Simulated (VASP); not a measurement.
# Cr in VASP: notebook

Cr is run at these levels: PBE; tasks: single point.

Everything below comes from runs of VASP 6.6.1. Logs are shortened: lines on timing, memory, paths and dates and some standing lists are left out, and cuts for length are marked.

### 1 The cell of the first run

It takes space group Im-3m (No. 229, cubic). Conventional cell: a = 2.653 Å, b = 2.653 Å, c = 2.653 Å, α = 90.00°, β = 90.00°, γ = 90.00°. Within 3.0 Å of Cr (site symmetry m-3m) lie 14 Cr at 2.30 to 2.65 Å.

### 2 Single point, PBE (strain -0.080 along x and y, -0.080 along z)

INCAR reads:

```
SYSTEM = Cr
  PREC = Accurate
  ENCUT = 520
  EDIFF = 1E-7
  ISMEAR = 0
  SIGMA = 0.15
  LREAL = .FALSE.
  LASPH = .TRUE.
  NELM = 60
  ALGO = Fast
  ISIF = 2
  LWAVE = .FALSE.
  LCHARG = .FALSE.
  GGA = PE
  NBANDS = 12
```

KPOINTS reads:

```
Automatic mesh
0
G
  24 24 24
  0 0 0
```

POSCAR reads:

```
Cr
1.0
   -1.3265940000      1.3265940000      1.3265940000
    1.3265940000     -1.3265940000      1.3265940000
    1.3265940000      1.3265940000     -1.3265940000
Cr
1
Direct
    0.0000000000      0.0000000000      0.0000000000
```

Potentials or basis: VASP PAW PBE potentials, release 64 (Cr_pv).

On the command line:

```console
$ cat potpaw_PBE.64/Cr_pv/POTCAR > POTCAR
$ mpirun -np 1 vasp_std > vasp.out
```

OUTCAR:

```text
SYSTEM = Cr
   PREC = Accurate
   ENCUT = 520
   EDIFF = 1E-7
   ISMEAR = 0
   LREAL = .FALSE.
   LASPH = .TRUE.
   NELM = 60
   ISIF = 2
   GGA = PE

 ion  position               nearest neighbor table
   1  0.000  0.000  0.000-

  LATTYP: Found a body centered cubic cell.
 ALAT       =     2.6531880000

  Lattice vectors:

 A1 = (  -1.3265940000,   1.3265940000,   1.3265940000)
 A2 = (   1.3265940000,  -1.3265940000,   1.3265940000)
 A3 = (   1.3265940000,   1.3265940000,  -1.3265940000)

Analysis of symmetry for initial positions (statically):
=====================================================================
 Subroutine PRICEL returns:
 Original cell was already a primitive cell.

 Routine SETGRP: Setting up the symmetry group for a
 body centered cubic supercell.

 Subroutine GETGRP returns: Found 48 space group operations
[... 9 lines left out ...]

 Routine SETGRP: Setting up the symmetry group for a
 body centered cubic supercell.

 Subroutine GETGRP returns: Found 48 space group operations
[... 11 lines left out ...]
                                     Primitive cell

  volume of cell :       9.3384

  direct lattice vectors                    reciprocal lattice vectors
    -1.326594000  1.326594000  1.326594000     0.000000000  0.376905067  0.376905067
     1.326594000 -1.326594000  1.326594000     0.376905067  0.000000000  0.376905067
     1.326594000  1.326594000 -1.326594000     0.376905067  0.376905067  0.000000000

  length of vectors
     2.297728209  2.297728209  2.297728209     0.533024257  0.533024257  0.533024257

  position of ions in fractional coordinates (direct lattice)
     0.000000000  0.000000000  0.000000000

  ion indices of the primitive-cell ions
   primitive index   ion index
                 1           1

----------------------------------------------------------------------------------------

 KPOINTS: Automatic mesh

Automatic generation of k-mesh.
 Grid dimensions read from file:
 generate k-points for:   24   24   24

 Generating k-lattice:

  Cartesian coordinates                     Fractional coordinates (reciprocal lattice)
     0.000000000  0.015704378  0.015704378     0.041666667  0.000000000  0.000000000
     0.015704378  0.000000000  0.015704378     0.000000000  0.041666667  0.000000000
     0.015704378  0.015704378  0.000000000     0.000000000  0.000000000  0.041666667

  Length of vectors
     0.022209344  0.022209344  0.022209344

  Shift w.r.t. Gamma in fractional coordinates (k-lattice)
     0.000000000  0.000000000  0.000000000

 Subroutine IBZKPT returns following result:
 ===========================================

 Found    413 irreducible k-points:

 Following reciprocal coordinates:
            Coordinates               Weight
  0.000000  0.000000  0.000000      1.000000
  0.041667  0.000000  0.000000     12.000000
  0.083333  0.000000  0.000000     12.000000
  0.125000  0.000000  0.000000     12.000000
  0.166667  0.000000  0.000000     12.000000
  0.208333  0.000000  0.000000     12.000000
[... 16 lines left out ...]
  0.416667  0.041667  0.000000     48.000000
  0.458333  0.041667  0.000000     48.000000
 [... further k-points ...]
   k-points           NKPTS =    413   k-points in BZ     NKDIM =    413   number of bands    NBANDS=     12
   number of dos      NEDOS =    301   number of ions     NIONS =      1
   total plane-waves  NPLWV =   5832
   dimension x,y,z NGX =    18 NGY =   18 NGZ =   18
   dimension x,y,z NGXF=    36 NGYF=   36 NGZF=   36
   ions per type =               1
   NGX,Y,Z   is equivalent  to a cutoff of  13.02, 13.02, 13.02 a.u.
   NGXF,Y,Z  is equivalent  to a cutoff of  26.05, 26.05, 26.05 a.u.
 SYSTEM =  Cr
   PREC   = accura    normal or accurate (medium, high low for compatibility)
   ISTART =      0    job   : 0-new  1-cont  2-samecut
   ICHARG =      2    charge: 1-file 2-atom 10-const
   ISPIN  =      1    spin polarized calculation?
   LNONCOLLINEAR =      F non collinear calculations
   LSORBIT =      F    spin-orbit coupling
   LASPH  =      T    aspherical Exc in radial PAW
   ENCUT  =  520.0 eV  38.22 Ry    6.18 a.u.   4.27  4.27  4.27*2*pi/ulx,y,z
   NELM   =     60;   NELMIN=  2; NELMDL= -5     # of ELM steps
   EDIFF  = 0.1E-06   stopping-criterion for ELM
   LREAL  =      F    real-space projection
   EDIFFG = 0.1E-05   stopping-criterion for IOM
   NSW    =      0    number of steps for IOM
   IBRION =     -1    ionic relax: 0-MD 1-quasi-New 2-CG
   NFREE  =      0    steps in history (QN), initial steepest desc. (CG)
   ISIF   =      2    stress and relaxation
   ISYM   =      2    0-nonsym 1-usesym 2-fastsym
   POTIM  = 0.5000    time-step for ionic-motion
   TEBEG  =    0.0;   TEEND  =   0.0 temperature during run
   PSTRESS=    0.0 pullay stress
   NELECT =      12.0000    total number of electrons
   NUPDOWN=      -1.0000    fix difference up-down
   EMIN   =  10.00;   EMAX   =-10.00  energy-range for DOS
   EFERMI =   0.00;   METHOD = LEGACY
   ISMEAR =     0;   SIGMA  =   0.15  broadening in eV -4-tet -1-fermi 0-gaus
   EFERMI_NEDOS =   21; number of points for ismear=-14 and -15
   IALGO  =     68    algorithm
   IMIX   =      4    mixing-type and parameters
     AMIX     =   0.40;   BMIX     =  1.00
     AMIX_MAG =   1.60;   BMIX_MAG =  1.00
  volume/ion in A,a.u.               =       9.34        63.02
  Fermi-wavevector in a.u.,A,eV,Ry     =   1.779825  3.363381 43.100207  3.167776
  Thomas-Fermi vector in A             =   2.844740
   LORBIT       =      0    0 simple, 1 ext, 2 COOP (PROOUT), +10 PAW based schemes
   GGA     = PE    functional components
   LHFCALC =     F    Hartree Fock is set to
   AEXX    =    0.0000 exact exchange contribution
   IVDW    =     0    specifies the selected vdW correction
   LEPSILON=     F    determine dielectric tensor
   LRPA    =     F    only Hartree local field effects (RPA)
 non-spin polarized calculation
 RMM-DIIS sequential band-by-band and
 Gauss-broadening in eV      SIGMA  =   0.15
  energy-cutoff  :      520.00
  volume of cell :        9.34
 maximum number of plane-waves:       261
 NGX is ok and might be reduce to    18
   NGX =  9   NGY =  9   NGZ =  9

 number of electron      12.0000013 magnetization

 Free energy of the ion-electron system (eV)
  ---------------------------------------------------
  ext. energy  EPLUGINS =         0.00000000
  ---------------------------------------------------
  free energy    TOTEN  =        -9.03382311 eV

  energy without entropy =       -9.02707476  energy(sigma->0) =       -9.03044894

 E-fermi :  14.3837     XC(G=0): -14.9546

 val. band max:       14.3803811000   @ k =   0.3750   0.0000   0.0000
 cond. band min:      14.3839550984   @ k =  -0.1250   0.2083   0.0417
 fundamental gap:      0.0035739983
 Fermi energy:        14.3836671413

 k-point     1 :       0.0000    0.0000    0.0000
  band No.  band energies     occupation
      1     -28.0567      2.00000
      2     -28.0567      2.00000
      3     -28.0567      2.00000
      4       5.8035      2.00000
      5      13.0787      2.00000
      6      13.0787      2.00000
      7      13.0787      2.00000
      8      15.7727      0.00000
      9      15.7727      0.00000
     10      21.5953      0.00000
     11      38.2471      0.00000
     12      38.2471      0.00000

 k-point     2 :       0.0417    0.0000    0.0000
  band No.  band energies     occupation
      1     -28.0888      2.00000
      2     -28.0660      2.00000
      3     -28.0570      2.00000
      4       5.8973      2.00000
      5      13.0373      2.00000
      6      13.0725      2.00000
      7      13.1483      2.00000
      8      15.7225      0.00000
      9      15.7753      0.00000
     10      21.5952      0.00000
     11      38.1532      0.00000
     12      38.2546      0.00000

 k-point     3 :       0.0833    0.0000    0.0000
  band No.  band energies     occupation
      1     -28.1827      2.00000
      2     -28.0932      2.00000
      3     -28.0580      2.00000
      4       6.1724      2.00000
      5      12.9174      2.00000
      6      13.0470      2.00000
      7      13.3545      2.00000
      8      15.5920      0.00000
      9      15.7839      0.00000
     10      21.5952      0.00000
     11      37.8432      0.00000
     12      38.2354      0.00000

 k-point     4 :       0.1250    0.0000    0.0000
  band No.  band energies     occupation
      1     -28.3305      2.00000
      2     -28.1363      2.00000
      3     -28.0596      2.00000
      4       6.6087      2.00000
      5      12.7312      2.00000
      6      12.9864      2.00000
      7      13.6896      2.00000
      8      15.4357      0.00000
      9      15.8010      0.00000
     10      21.5952      0.00000
     11      37.2906      0.00000
     12      38.0983      0.00000

 k-point     5 :       0.1667    0.0000    0.0000
  band No.  band energies     occupation
      1     -28.5204      2.00000
      2     -28.1922      2.00000
      3     -28.0618      2.00000
      4       7.1684      2.00000
      5      12.4959      2.00000
      6      12.8844      2.00000
      7      14.1405      1.97812
      8      15.3202      0.00000
      9      15.8298      0.00000
     10      21.5951      0.00000
     11      36.4615      0.00000
     12      37.7333      0.00000
[... 228 lines left out ...]
      1     -29.4869      2.00000
      2     -28.4912      2.00000
      3     -28.0857      2.00000
      4       8.9715      2.00000
      5      11.3663      2.00000
      6      13.8098      2.00000
      7      15.6385      0.00000
      8      16.1880      0.00000
      9      17.0687      0.00000
     10      21.5944      0.00000
     11      30.3084      0.00000
     12      34.2313      0.00000

 k-point    22 :       0.3750    0.0417    0.0000
  band No.  band energies     occupation
      1     -29.6381      2.00000
      2     -28.5405      2.00000
      3     -28.0878      2.00000
      4       8.9035      2.00000
      5      11.1958      2.00000
      6      14.5537      0.10894
      7      15.7787      0.00000
      8      16.3065      0.00000
      9      17.6516      0.00000
     10      21.5939      0.00000
     11      28.9338      0.00000
     12      33.6240      0.00000

 k-point    23 :       0.4167    0.0417    0.0000
  band No.  band energies     occupation
      1     -29.7441      2.00000
      2     -28.5753      2.00000
      3     -28.0894      2.00000
      4       8.8131      2.00000
      5      11.0778      2.00000
      6      15.1812      0.00000
      7      15.8529      0.00000
      8      16.4754      0.00000
      9      18.1050      0.00000
     10      21.5933      0.00000
     11      27.8375      0.00000
     12      33.1972      0.00000

 k-point    24 :       0.4583    0.0417    0.0000
  band No.  band energies     occupation
      1     -29.7986      2.00000
      2     -28.5932      2.00000
      3     -28.0902      2.00000
      4       8.7560      2.00000
      5      11.0175      2.00000
      6      15.5472      0.00000
      7      15.8395      0.00000
      8      16.6357      0.00000
      9      18.3616      0.00000
     10      21.5928      0.00000
     11      27.2094      0.00000
     12      32.9772      0.00000

 [... further k-points ...]

------------------------ aborting loop because EDIFF is reached ----------------------------------------

  FORCE on cell =-STRESS in cart. coord.  units (eV):
  Direction    XX          YY          ZZ          XY          YZ          ZX
  --------------------------------------------------------------------------------------
  -------------------------------------------------------------------------------------
  Total        4.9745401      4.9745401      4.9745401      0.0000000      0.0000000      0.0000000
  in kB      853.4723271    853.4723271    853.4723271      0.0000000      0.0000000      0.0000000
  external PRESSURE =     853.4723271 kB  Pullay stress =       0.0000000 kB

 VOLUME and BASIS-vectors are now :
 -----------------------------------------------------------------------------
  energy-cutoff  :      520.00
  volume of cell :        9.34
      direct lattice vectors                 reciprocal lattice vectors
    -1.326594000  1.326594000  1.326594000     0.000000000  0.376905067  0.376905067
     1.326594000 -1.326594000  1.326594000     0.376905067  0.000000000  0.376905067
     1.326594000  1.326594000 -1.326594000     0.376905067  0.376905067  0.000000000

 POSITION                                       TOTAL-FORCE (eV/Angst)
 -----------------------------------------------------------------------------------
      0.00000      0.00000      0.00000         0.000000     -0.000000      0.000000
 -----------------------------------------------------------------------------------
    total drift:                                0.000000      0.000000      0.000000

  FREE ENERGIE OF THE ION-ELECTRON SYSTEM (eV)
  ---------------------------------------------------
  free  energy   TOTEN  =        -9.0338231141 eV

  energy  without entropy=       -9.0270747605  energy(sigma->0) =       -9.03044894
```

Wall time 21 s (1 thread of Intel Xeon 6975P-C (Granite Rapids), shared host); peak memory 0.15 GiB.

Results:

```yaml
Free_energy: -9.0338 eV
Pressure: 85.3 GPa
Band_gap_on_the_k_mesh: zero (band 6 reaches 17.60 eV, above the bottom of band 7 at 13.08 eV)
```

Levels at points of the mesh, in eV from the Fermi level:
| k point | band 2 | band 3 | band 4 | band 5 | band 6 | band 7 | band 8 | band 9 | band 10 | band 11 |
| --- | --- | --- | --- | --- | --- | --- | --- | --- | --- | --- |
| (0.00, 0.00, 0.00) | -42.44 | -42.44 | -8.58 | -1.30 | -1.30 | -1.30 | 1.39 | 1.39 | 7.21 | 23.86 |
| (0.50, 0.00, 0.00) | -42.97 | -42.46 | -5.69 | -3.39 | 1.46 | 1.82 | 1.90 | 3.76 | 7.21 | 12.75 |
| (0.50, 0.50, 0.50) | -43.61 | -43.61 | -5.91 | -5.91 | 3.21 | 3.21 | 3.21 | 7.21 | 12.74 | 12.74 |

Caveat: the cell differs from its parent crystal (strain -0.080 along x and y, -0.080 along z); the run has no spin polarisation. Spin polarisation is off, so any magnetic state and its effect on volume and gap are missing.

### 3 Single point, PBE (strain -0.040 along x and y, -0.040 along z)

INCAR reads:

```
SYSTEM = Cr
PREC     = Accurate       ! precision mode
ENCUT    = 520            ! plane-wave cutoff, eV
EDIFF    = 1E-7           ! SCF threshold, eV
ISMEAR   = 0              ! smearing method
SIGMA    = 0.15           ! smearing width, eV
LREAL    = .FALSE.        ! projectors in reciprocal space
LASPH    = .TRUE.         ! aspherical terms in the spheres
NELM     = 60             ! most SCF steps
ALGO     = Normal         ! electronic algorithm
ISIF     = 2              ! what is computed and relaxed
LWAVE    = .FALSE.        ! write WAVECAR
LCHARG   = .FALSE.        ! write CHGCAR
GGA      = PE             ! functional
NBANDS   = 12             ! bands
```

KPOINTS reads:

```
regular mesh
0
G
  24 24 24
  0 0 0
```

POSCAR reads:

```
Cr
1.0
   -1.3842720000      1.3842720000      1.3842720000
    1.3842720000     -1.3842720000      1.3842720000
    1.3842720000      1.3842720000     -1.3842720000
Cr
1
Direct
    0.0000000000      0.0000000000      0.0000000000
```

Potentials or basis: VASP PAW PBE potentials, release 64 (Cr_pv).

On the command line:

```console
$ cat potpaw_PBE.64/Cr_pv/POTCAR > POTCAR
$ mpirun -np 1 vasp_std > vasp.out
```

Wall time 16 s (1 thread of Intel Xeon 6975P-C (Granite Rapids), shared host); peak memory 0.16 GiB.

Results (log left out):

| Property | Result |
| --- | --- |
| Free energy | -9.4514 eV |
| Pressure | 25.7 GPa |
| Band gap on the k mesh | zero (band 6 reaches 14.98 eV, above the bottom of band 7 at 11.20 eV) |

Levels at points of the mesh, in eV from the Fermi level:
| k point | band 2 | band 3 | band 4 | band 5 | band 6 | band 7 | band 8 | band 9 | band 10 | band 11 |
| --- | --- | --- | --- | --- | --- | --- | --- | --- | --- | --- |
| (0.00, 0.00, 0.00) | -42.63 | -42.63 | -8.18 | -1.06 | -1.06 | -1.06 | 1.23 | 1.23 | 7.13 | 22.93 |
| (0.50, 0.00, 0.00) | -43.00 | -42.65 | -4.91 | -2.80 | 1.25 | 1.33 | 1.63 | 3.17 | 7.13 | 10.96 |
| (0.50, 0.50, 0.50) | -43.44 | -43.44 | -4.90 | -4.90 | 2.72 | 2.72 | 2.72 | 7.13 | 11.39 | 11.39 |

Caveat: the cell differs from its parent crystal (strain -0.040 along x and y, -0.040 along z); the run has no spin polarisation. Spin polarisation is off, so any magnetic state and its effect on volume and gap are missing.

### 4 Single point, PBE (strain +0.040 along x and y, +0.040 along z)

INCAR reads:

```
  ALGO = Fast
  EDIFF = 1E-6
  ENCUT = 520
  GGA = PE
  ISIF = 2
  ISMEAR = 0
  LASPH = True
  LCHARG = False
  LREAL = False
  LWAVE = False
  NBANDS = 12
  NELM = 100
  PREC = Accurate
  SIGMA = 0.15
```

KPOINTS reads:

```
k-points
0
Gamma
  24 24 24
```

POSCAR reads:

```
Cr
1.0
   -1.4996280000      1.4996280000      1.4996280000
    1.4996280000     -1.4996280000      1.4996280000
    1.4996280000      1.4996280000     -1.4996280000
Cr
1
Direct
    0.0000000000      0.0000000000      0.0000000000
```

On the command line:

```console
$ cat potpaw_PBE.64/Cr_pv/POTCAR > POTCAR
$ mpirun -np 1 vasp_std > vasp.out
```

It took 22 s on 1 thread of Intel Xeon 6975P-C (Granite Rapids), shared host; peak memory 0.17 GiB.

Results (log left out):

```
Free energy            : -9.3175 eV
Pressure               : -28.8 GPa
Band gap on the k mesh : zero (band 6 reaches 10.86 eV, above the bottom of band 7 at 8.16 eV)
```

Levels at points of the mesh, in eV from the Fermi level:
```
           k point  band 4  band 5  band 6  band 7  band 8  band 9
(0.00, 0.00, 0.00)   -7.26   -0.74   -0.74   -0.74    0.94    0.94
(0.50, 0.00, 0.00)   -3.71   -1.98    0.82    0.91    1.19    2.26
(0.50, 0.50, 0.50)   -3.44   -3.44    1.95    1.95    1.95    7.03
```

Caveat: the cell differs from its parent crystal (strain +0.040 along x and y, +0.040 along z); the run has no spin polarisation.

[end of part 1 of 2]
